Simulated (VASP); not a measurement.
**MgZr2O3: single point with PBE**

The system is MgZr2O3.

```
Mg Zr O
1.0
     4.40293    0.00000    0.00000
     0.00000    4.40293    0.00000
     0.00000    0.00000    4.26095
Mg Zr O
1 2 3
Direct
  0.50000 0.50000 0.43498
  0.00000 0.50000 0.93498
  0.50000 0.00000 0.93498
  0.00000 0.50000 0.43502
  0.50000 0.00000 0.43502
  0.00000 0.00000 0.93506
```

The cell was generated, and may not be a known phase.

- Program: VASP 6.6.1
- Task: single point
- Functional: PBE
- Potentials or basis: VASP PAW PBE potentials, release 64 (Mg, Zr_sv, O)
- Cutoff: 600 eV
- k mesh: 3 × 3 × 3
- Occupations: gaussian, width 0.15 eV
- Spin: no spin polarisation

```json
{
  "Pressure": "0.0 GPa",
  "Band gap on the k mesh": "zero (bands 22 and 23 overlap by 0.16 eV)"
}
```

Stress tensor (GPa, compression positive):
```
-0.13  0.00  0.00
 0.00 -0.13  0.00
 0.00  0.00  0.14
```

Levels at points of the mesh, in eV from the Fermi level:
```
           k point  band 20  band 21  band 22  band 23  band 24  band 25
(0.00, 0.00, 0.00)    -2.87    -2.87    -1.69    -0.13    -0.13     2.63
```

Wall time 24 s on 1 thread of Intel(R) Xeon(R) Processor (Emerald Rapids), on a shared host, peak memory 0.21 GiB.

Caveat: the k points lie up to 0.49 Å⁻¹ apart.
